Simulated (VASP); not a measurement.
**As: single point with PBEsol**

Crystal: As.

```
CELL_PARAMETERS angstrom
2.72930 0.00000 0.00000
0.00000 2.72930 0.00000
0.00000 0.00000 2.72930
ATOMIC_POSITIONS crystal
As 0.00000 0.00000 0.00000
```

```yaml
Program: VASP 6.6.1
Task: single point
Functional: PBEsol
Potentials_or_basis: VASP PAW PBE potentials, release 64 (As)
Cutoff: 520 eV
k_mesh: 13 × 13 × 13
Occupations: fermi-dirac, width 0.03 eV
Spin: no spin polarisation
Dipole_correction: no
Further_INCAR_settings: ALGO = Normal; EDIFF = 1e-06; NBANDS = 8
```

```json
{"Pressure": "-3.3 GPa"}
```

Levels at points of the mesh, in eV from the Fermi level:
```csv
k point,band 1,band 2,band 3,band 4,band 5,band 6
"(0.00, 0.00, 0.00)",-14.83,3.95,3.95,3.95,8.39,8.39
```

Wall time 4.6 s on 1 thread of Intel(R) Xeon(R) Platinum 8488C (Sapphire Rapids) (shared host), peak memory 0.13 GiB.

Caveat: the PAW data sets were made with another functional, which shifts forces and pressure a little.
